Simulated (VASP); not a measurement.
# KNbO3 in VASP: notebook, part 2 of 2

VASP 6.6.1. The steps go on from the part before.

### 3 Single point, PBE, collinear spin

Contents of INCAR:

```
  ALGO = Normal
  EDIFF = 1E-6
  ENCUT = 600
  GGA = PE
  GGA_COMPAT = False
  ISIF = 2
  ISMEAR = -5
  ISPIN = 2
  LASPH = True
  LCHARG = False
  LMAXMIX = 4
  LORBIT = 11
  LREAL = False
  LWAVE = False
  MAGMOM = 0 0.1 0 0 0
  NBANDS = 32
  NELM = 200
  PREC = Accurate
  SIGMA = 0.1
```

Contents of KPOINTS:

```
k-points
0
Gamma
  2 2 2
```

Contents of POSCAR:

```
KNbO3
1.0
    4.0129726800      0.0000000000      0.0000000000
    0.0000000000      4.0129726800      0.0000000000
    0.0000000000      0.0000000000      4.1102918300
K Nb O
1 1 3
Direct
    0.5000000000      0.5000000000      0.4999545100
    0.0000000000      0.0000000000      0.0149157700
    0.5000000000      0.0000000000      0.9741423400
    0.0000000000      0.5000000000      0.9741423400
    0.0000000000      0.0000000000      0.4716460400
```

Potentials or basis: VASP PAW PBE potentials, release 64 (K_sv, Nb_sv, O).

Command:

```console
$ cat potpaw_PBE.64/K_sv/POTCAR potpaw_PBE.64/Nb_sv/POTCAR potpaw_PBE.64/O/POTCAR > POTCAR
$ mpirun -np 1 vasp_std > vasp.out
```

OUTCAR:

```text
EDIFF = 1E-6
   ENCUT = 600
   GGA = PE
   ISIF = 2
   ISMEAR = -5
   ISPIN = 2
   LASPH = True
   LORBIT = 11
   LREAL = False
   NELM = 200
   PREC = Accurate

 ion  position               nearest neighbor table
   1  0.500  0.500  0.500-   3 2.80   4 2.80   3 2.80   4 2.80   5 2.84   5 2.84   5 2.84   5 2.84

   2  0.000  0.000  0.015-   5 1.88   4 2.01   3 2.01   4 2.01   3 2.01   5 2.23
   3  0.500  0.000  0.974-   2 2.01   2 2.01   1 2.80   1 2.80
   4  0.000  0.500  0.974-   2 2.01   2 2.01   1 2.80   1 2.80
   5  0.000  0.000  0.472-   2 1.88   2 2.23   1 2.84   1 2.84   1 2.84   1 2.84

  LATTYP: Found a simple tetragonal cell.
 ALAT       =     4.0129726800
 C/A-ratio  =     1.0242511369

  Lattice vectors:

 A1 = (   4.0129726800,   0.0000000000,   0.0000000000)
 A2 = (   0.0000000000,   4.0129726800,   0.0000000000)
 A3 = (   0.0000000000,   0.0000000000,   4.1102918300)

Analysis of symmetry for initial positions (statically):
[... 615 lines left out ...]
  -------------------------------------------------------------------------------------
  Total       -0.1599839     -0.1599839      0.8174725      0.0000000      0.0000000      0.0000000
  in kB       -3.8724143     -3.8724143     19.7869416      0.0000000      0.0000000      0.0000000
  external PRESSURE =       4.0140376 kB  Pullay stress =       0.0000000 kB

 VOLUME and BASIS-vectors are now :
 -----------------------------------------------------------------------------
  energy-cutoff  :      600.00
  volume of cell :       66.19
      direct lattice vectors                 reciprocal lattice vectors
     4.012972680  0.000000000  0.000000000     0.249191829  0.000000000  0.000000000
     0.000000000  4.012972680  0.000000000     0.000000000  0.249191829  0.000000000
     0.000000000  0.000000000  4.110291830     0.000000000  0.000000000  0.243291728

 POSITION                                       TOTAL-FORCE (eV/Angst)
 -----------------------------------------------------------------------------------
      2.00649      2.00649      2.05496         0.000000     -0.000000      0.028541
      0.00000      0.00000      0.06131         0.000000      0.000000      3.175205
      2.00649      0.00000      4.00401         0.000000      0.000000     -0.957270
      0.00000      2.00649      4.00401         0.000000      0.000000     -0.957270
      0.00000      0.00000      1.93860        -0.000000      0.000000     -1.289205
 -----------------------------------------------------------------------------------
    total drift:                                0.000000      0.000000      0.001056

  FREE ENERGIE OF THE ION-ELECTRON SYSTEM (eV)
  ---------------------------------------------------
  free  energy   TOTEN  =       -38.2388974460 eV

  energy  without entropy=      -38.2388974460  energy(sigma->0) =      -38.23889745

 total charge

# of ion       s       p       d       tot
------------------------------------------
    1        1.960   5.605   0.042   7.607
    2        2.185   6.147   1.968  10.300
    3        1.555   3.498   0.000   5.054
    4        1.555   3.498   0.000   5.054
    5        1.560   3.486   0.000   5.046
--------------------------------------------------
tot          8.816  22.233   2.010  33.060

 magnetization (x)

# of ion       s       p       d       tot
------------------------------------------
    1        0.000  -0.000   0.000  -0.000
    2       -0.000   0.000  -0.000  -0.000
    3        0.000   0.000   0.000   0.000
    4        0.000   0.000   0.000   0.000
    5       -0.000  -0.000   0.000  -0.000
--------------------------------------------------
tot         -0.000   0.000  -0.000  -0.000
```

OSZICAR:

```text
N       E                     dE             d eps       ncg     rms          rms(c)
DAV:   1     0.403127584305E+03    0.40313E+03   -0.22916E+04   768   0.139E+03
DAV:   2    -0.194944675880E+02   -0.42262E+03   -0.40529E+03   912   0.431E+02
DAV:   3    -0.470386032226E+02   -0.27544E+02   -0.27279E+02  1216   0.104E+02
DAV:   4    -0.479326746880E+02   -0.89407E+00   -0.89152E+00  1144   0.159E+01
DAV:   5    -0.479541780932E+02   -0.21503E-01   -0.21500E-01  1136   0.214E+00    0.196E+01
DAV:   6    -0.386337191733E+02    0.93205E+01   -0.31935E+01  1112   0.392E+01    0.876E+00
DAV:   7    -0.382864004744E+02    0.34732E+00   -0.25074E+00  1096   0.110E+01    0.445E+00
DAV:   8    -0.382732269706E+02    0.13174E-01   -0.51251E-01  1224   0.583E+00    0.154E+00
DAV:   9    -0.382407948664E+02    0.32432E-01   -0.97641E-02  1152   0.225E+00    0.586E-01
DAV:  10    -0.382384479667E+02    0.23469E-02   -0.17781E-02  1168   0.996E-01    0.271E-01
DAV:  11    -0.382388583864E+02   -0.41042E-03   -0.23099E-03  1112   0.379E-01    0.564E-02
DAV:  12    -0.382388647289E+02   -0.63424E-05   -0.16632E-04  1064   0.838E-02    0.363E-02
DAV:  13    -0.382388889917E+02   -0.24263E-04   -0.23111E-05  1088   0.354E-02    0.190E-02
DAV:  14    -0.382388974282E+02   -0.84364E-05   -0.15822E-05   992   0.245E-02    0.554E-03
DAV:  15    -0.382388974460E+02   -0.17827E-07   -0.15423E-06   784   0.792E-03
   1 F= -.38238897E+02 E0= -.38238897E+02  d E =0.000000E+00  mag=    -0.0000
```

Wall time 34 s (1 thread of Intel Xeon Platinum 8259CL at 2.50GHz (Skylake/Cascade Lake), shared host); peak memory 0.22 GiB.

Results:

| Property | Result |
| --- | --- |
| Free energy | -38.2389 eV |
| Pressure | 0.4 GPa |
| Largest force | 3.175 eV/Å |
| Band gap on the k mesh | 1.35 eV (least direct gap 2.21 eV) |
| Net moment | 0.00 μB per cell |
| Valence electrons inside the program's atomic spheres | K 7.61; Nb 10.30; O 5.05 |

Forces in eV/Å, atoms in the order of the input:
```
K    0.000  0.000  0.029
Nb   0.000  0.000  3.175
O    0.000  0.000 -0.957
O    0.000  0.000 -0.957
O    0.000  0.000 -1.289
```

Levels at points of the mesh, in eV from the valence-band top:
Spin up:
```
           k point  band 16  band 17  band 18  band 19  band 20  band 21  band 22  band 23  band 24  band 25
(0.00, 0.00, 0.00)    -1.54    -1.18    -1.05    -0.87    -0.87     1.35     2.03     2.03     5.09     5.18
(0.50, 0.00, 0.00)    -2.19    -2.07    -1.55    -1.54    -1.16     2.11     3.88     4.02     5.12     7.32
(0.50, 0.50, 0.00)    -2.93    -1.65    -1.52    -1.52    -0.03     4.03     4.03     4.90     5.77     9.73
(0.00, 0.00, 0.50)    -2.04    -2.04    -1.56    -0.86    -0.86     1.44     3.93     3.93     5.11     7.63
(0.50, 0.00, 0.50)    -2.81    -1.52    -1.46    -1.46    -0.23     3.91     3.96     4.81     6.34     9.54
(0.50, 0.50, 0.50)    -3.85    -3.85    -0.19    -0.19     0.00     4.90     4.90     4.96     8.44     8.74
```
Spin down:
```tsv
k point	band 16	band 17	band 18	band 19	band 20	band 21	band 22	band 23	band 24	band 25
(0.00, 0.00, 0.00)	-1.54	-1.18	-1.05	-0.87	-0.87	1.35	2.03	2.03	5.09	5.18
(0.50, 0.00, 0.00)	-2.19	-2.07	-1.55	-1.54	-1.16	2.11	3.88	4.02	5.12	7.32
(0.50, 0.50, 0.00)	-2.93	-1.65	-1.52	-1.52	-0.03	4.03	4.03	4.90	5.77	9.73
(0.00, 0.00, 0.50)	-2.04	-2.04	-1.56	-0.86	-0.86	1.44	3.93	3.93	5.11	7.63
(0.50, 0.00, 0.50)	-2.81	-1.52	-1.46	-1.46	-0.23	3.91	3.96	4.81	6.34	9.54
(0.50, 0.50, 0.50)	-3.85	-3.85	-0.19	-0.19	0.00	4.90	4.90	4.96	8.44	8.74
```

Caveat: the k points lie up to 0.78 Å⁻¹ apart; forces of over 1 eV/Å act on the atoms, so gaps and moduli don't describe the material at rest.

### 4 Single point, PBE+D4

Contents of INCAR:

```
SYSTEM = KNbO3
PREC = Accurate
ENCUT = 600
EDIFF = 1E-6
ISMEAR = 0
SIGMA = 0.1
LREAL = .FALSE.
LASPH = .TRUE.
NELM = 120
ALGO = Normal
ISIF = 2
LWAVE = .FALSE.
LCHARG = .TRUE.
GGA = PE
IVDW = 13
LELF = .TRUE.
LVHAR = .TRUE.
NBANDS = 28
GGA_COMPAT = .FALSE.
```

Contents of KPOINTS:

```
regular mesh
0
G
  4 4 4
  0 0 0
```

POSCAR, as its differences from that of step 3:

```diff
@@ -9,3 +9,3 @@
     0.5000000000      0.5000000000      0.4999545100
-    0.0000000000      0.0000000000      0.0149157700
+    0.0000000000      0.0124595914      0.0149157700
     0.5000000000      0.0000000000      0.9741423400
```

Command:

```console
$ cat potpaw_PBE.64/K_sv/POTCAR potpaw_PBE.64/Nb_sv/POTCAR potpaw_PBE.64/O/POTCAR > POTCAR
$ mpirun -np 1 vasp_std > vasp.out
```

Run time: 52 s. Hardware: 1 thread of Intel Xeon Platinum 8259CL at 2.50GHz (Skylake/Cascade Lake), shared host; peak memory 0.22 GiB.

Results (log left out):

- Free energy: -39.6881 eV
- Pressure: -2.5 GPa
- Largest force: 0.393 eV/Å
- Band gap on the k mesh: 1.63 eV (least direct gap 2.48 eV)
- Dispersion energy per atom: -0.162 eV

Forces in eV/Å, atoms in the order of the input:
```
K    0.000  0.101 -0.004
Nb   0.000  0.111  0.309
O    0.000 -0.037  0.045
O    0.000 -0.196  0.044
O    0.000  0.022 -0.392
```

Stress tensor (GPa, compression positive):
```
-2.94  0.00  0.00
 0.00 -2.31  0.26
 0.00  0.26 -2.40
```

Levels at points of the mesh, in eV from the valence-band top:
```
           k point  band 16  band 17  band 18  band 19  band 20  band 21  band 22  band 23  band 24  band 25
(0.00, 0.00, 0.00)    -1.50    -1.17    -1.06    -0.91    -0.85     1.63     2.22     2.26     5.35     5.38
(0.50, 0.00, 0.00)    -2.15    -2.03    -1.53    -1.53    -1.18     2.34     4.03     4.19     5.34     7.47
(0.00, 0.50, 0.00)    -2.12    -2.02    -1.53    -1.48    -1.13     2.30     4.07     4.19     5.32     7.50
(0.50, 0.50, 0.00)    -2.85    -1.63    -1.49    -1.49    -0.03     4.18     4.20     5.09     5.94     9.76
(0.00, 0.00, 0.50)    -2.00    -1.99    -1.54    -0.90    -0.84     1.73     4.09     4.10     5.37     7.76
(0.50, 0.00, 0.50)    -2.73    -1.48    -1.46    -1.46    -0.20     4.09     4.13     4.97     6.53     9.58
(0.00, 0.50, 0.50)    -2.77    -1.46    -1.44    -1.41    -0.23     4.10     4.13     4.98     6.55     9.61
(0.50, 0.50, 0.50)    -3.79    -3.77    -0.19    -0.17     0.00     5.03     5.07     5.18     8.49     8.76
```

### 5 Single point, PBE+U

Contents of INCAR:

```
PREC = Accurate
ENCUT = 600
EDIFF = 1E-6
ISMEAR = 0
SIGMA = 0.1
LREAL = F
LASPH = T
NELM = 200
ALGO = Normal
ISIF = 2
LWAVE = F
LCHARG = F
LMAXMIX = 4
LDAU = T
LDAUTYPE = 2
LDAUL = -1 2 -1
LDAUU = 0 7.3 0
LDAUJ = 0 0 0
LDAUPRINT = 1
GGA = PE
NBANDS = 28
GGA_COMPAT = F
```

Contents of KPOINTS:

```
Automatic mesh
0
Gamma
  4 4 4
```

POSCAR, as its differences from that of step 4:

```diff
@@ -9,3 +9,3 @@
     0.5000000000      0.5000000000      0.4999545100
-    0.0000000000      0.0124595914      0.0149157700
+    0.0000000000      0.0000000000      0.0149157700
     0.5000000000      0.0000000000      0.9741423400
```

Command:

```console
$ cat potpaw_PBE.64/K_sv/POTCAR potpaw_PBE.64/Nb_sv/POTCAR potpaw_PBE.64/O/POTCAR > POTCAR
$ mpirun -np 1 vasp_std > vasp.out
```

Run time: 31 s. Hardware: 1 thread of Intel Xeon Platinum 8259CL at 2.50GHz (Skylake/Cascade Lake), shared host; peak memory 0.2 GiB.

Results (log left out):

```
Free energy            : -33.6803 eV
Pressure               : 4.4 GPa
Largest force          : 1.282 eV/Å
Band gap on the k mesh : 2.43 eV (least direct gap 3.35 eV)
```

Forces on the atoms (eV/Å):
```
K    0.000  0.000  0.005
Nb   0.000  0.000 -1.282
O    0.000  0.000  0.087
O    0.000  0.000  0.087
O    0.000  0.000  1.104
```

Stress tensor (GPa, compression positive):
```
3.96 0.00 0.00
0.00 3.96 0.00
0.00 0.00 5.17
```

Levels at points of the mesh, in eV from the valence-band top:
```
           k point  band 16  band 17  band 18  band 19  band 20  band 21  band 22  band 23  band 24  band 25
(0.00, 0.00, 0.00)    -1.45    -1.20    -1.10    -0.92    -0.92     2.43     2.88     2.88     5.71     5.82
(0.50, 0.00, 0.00)    -2.36    -2.08    -1.58    -1.48    -1.22     3.01     4.83     4.90     5.70     7.58
(0.50, 0.50, 0.00)    -2.73    -1.89    -1.54    -1.54    -0.03     4.92     4.92     5.97     6.13     9.65
(0.00, 0.00, 0.50)    -2.11    -2.11    -1.58    -0.95    -0.95     2.56     4.83     4.83     5.85     7.82
(0.50, 0.00, 0.50)    -2.59    -1.73    -1.51    -1.50    -0.22     4.87     4.88     5.81     6.84     9.51
(0.50, 0.50, 0.50)    -3.66    -3.66    -0.19    -0.19     0.00     5.90     5.90     6.01     8.34     8.59
```

Eigenvalues of the final occupation matrices:
```csv
site,spin,trace,eigenvalues
site 2 d,1,0.75,0.10 0.11 0.11 0.20 0.21
site 2 d,2,0.75,0.10 0.11 0.11 0.20 0.21
```

Caveat: the cell stands under pressure; forces of over 1 eV/Å act on the atoms, so gaps and moduli don't describe the material at rest.

### 6 Overview

```tsv
level	spin	U	cell	k mesh	smearing	gap on the mesh (eV)	pressure (GPa)	largest force (eV/Å)
RPBE	off	-	as given, atomic positions A	4 × 2 × 5	tetrahedron	1.51	3.5	1.35
PBE	collinear	-	as given, atomic positions A	2 × 2 × 2	tetrahedron	1.35	0.4	3.18
PBE+D4	off	-	as given, atomic positions B	4 × 4 × 4	gaussian 0.1 eV	1.63	-2.5	0.39
PBE+U	off	Nb d U = 7.3 eV	as given, atomic positions A	4 × 4 × 4	gaussian 0.1 eV	2.43	4.4	1.28
```

Alike in all rows: task single point; potentials or basis VASP PAW PBE potentials, release 64 (K_sv, Nb_sv, O); cutoff (eV) 600.

Caveats: some runs use coarse meshes; forces of over 1 eV/Å act on the atoms, so gaps and moduli don't describe the material at rest (at least some runs); the PAW data sets were made with another functional, which shifts forces and pressure a little (at least some runs); the cell stands under pressure (at least some runs).

Absolute energies hang on the potentials; compare differences alone.
